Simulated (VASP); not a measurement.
Write the native input for VASP 6.6.1 that does the following.

```yaml
Task: single point
Functional: HSE06
Potentials_or_basis: VASP PAW PBE potentials, release 64 (Sn_d, O)
Cutoff: 520 eV
k_mesh: 4 × 4 × 4
Occupations: gaussian, width 0.01 eV
Spin: no spin polarisation
Dipole_correction: no
Grid_for_exact_exchange_PRECFOCK: Normal
Further_INCAR_settings: ALGO = Normal; EDIFF = 1e-06; NBANDS = 28
Share_of_exact_exchange: 0.25
Screening_parameter: 0.2079 1/Å
```

SnO:

```xyz
4
Lattice="3.9857 0.0000 0.0000 0.0000 3.7926 0.0000 0.0000 0.0000 4.7582" Properties=species:S:1:pos:R:3 pbc="T T T"
Sn    1.9928    0.0000    1.1160
Sn    0.0000    1.8963    3.6422
O     0.0000    0.0000    0.0403
O     1.9928    1.8963   -0.0403
```

This cell differs from its parent crystal: uniaxial x strain +5.1%.

The input as run:

POSCAR

```
SnO
1.0
    3.9856946740      0.0000000000      0.0000000000
    0.0000000000      3.7926488476      0.0000000000
    0.0000000000      0.0000000000      4.7582138718
Sn O
2 2
Direct
    0.5000000000      0.0000000000      0.2345358693
    0.0000000000      0.5000000000      0.7654641307
    0.0000000000      0.0000000000      0.0084748086
    0.5000000000      0.5000000000     -0.0084748086
```

INCAR.step1

```
PREC     = Accurate       # precision mode
ENCUT    = 520            # plane-wave cutoff, eV
EDIFF    = 1E-5           # SCF threshold, eV
ISMEAR   = 0              # smearing method
SIGMA    = 0.01           # smearing width, eV
LREAL    = F              # projectors in reciprocal space
LASPH    = T              # aspherical terms in the spheres
NELM     = 120            # most SCF steps
ALGO     = Normal         # electronic algorithm
ISIF     = 2              # what is computed and relaxed
LWAVE    = T              # write WAVECAR
LCHARG   = F              # write CHGCAR
GGA      = PE             # functional
NBANDS   = 28             # bands
GGA_COMPAT= F            
KPAR     = 4
```

INCAR.step2

```
PREC     = Accurate       # precision mode
ENCUT    = 520            # plane-wave cutoff, eV
EDIFF    = 1E-6           # SCF threshold, eV
ISMEAR   = 0              # smearing method
SIGMA    = 0.01           # smearing width, eV
LREAL    = F              # projectors in reciprocal space
LASPH    = T              # aspherical terms in the spheres
NELM     = 120            # most SCF steps
ALGO     = Normal         # electronic algorithm
ISIF     = 2              # what is computed and relaxed
LWAVE    = F              # write WAVECAR
LCHARG   = F              # write CHGCAR
GGA      = PE             # functional
LHFCALC  = T              # exact exchange
HFSCREEN = 0.2079         # screening, 1/A
PRECFOCK = Normal       
ISTART   = 1            
NBANDS   = 28             # bands
GGA_COMPAT= F            
KPAR     = 4
```

KPOINTS

```
Automatic mesh
0
Gamma
  4 4 4
```

Potentials or basis: VASP PAW PBE potentials, release 64 (Sn_d, O).

The run is started by

```bash
$ cat potpaw_PBE.64/Sn_d/POTCAR potpaw_PBE.64/O/POTCAR > POTCAR
$ cp INCAR.step1 INCAR
$ mpirun -np 4 vasp_std > vasp.out
$ cp INCAR.step2 INCAR
$ mpirun -np 4 vasp_std > vasp.out
```

It gave:

```yaml
Pressure: -2.1 GPa
Largest_force: 0.032 eV/Å
Band_gap_on_the_k_mesh: 0.87 eV (least direct gap 2.67 eV)
```

Caveat: the cell differs from its parent crystal (uniaxial x strain +5.1%); the PAW data sets were made with another functional, which shifts forces and pressure a little; spin-orbit coupling is left out, which moves the levels of the heavy elements.

Run time: 55 min on 4 MPI ranks on Oxide Virtual Turin-like Processor (shared host), peak memory 0.31 GiB a rank.
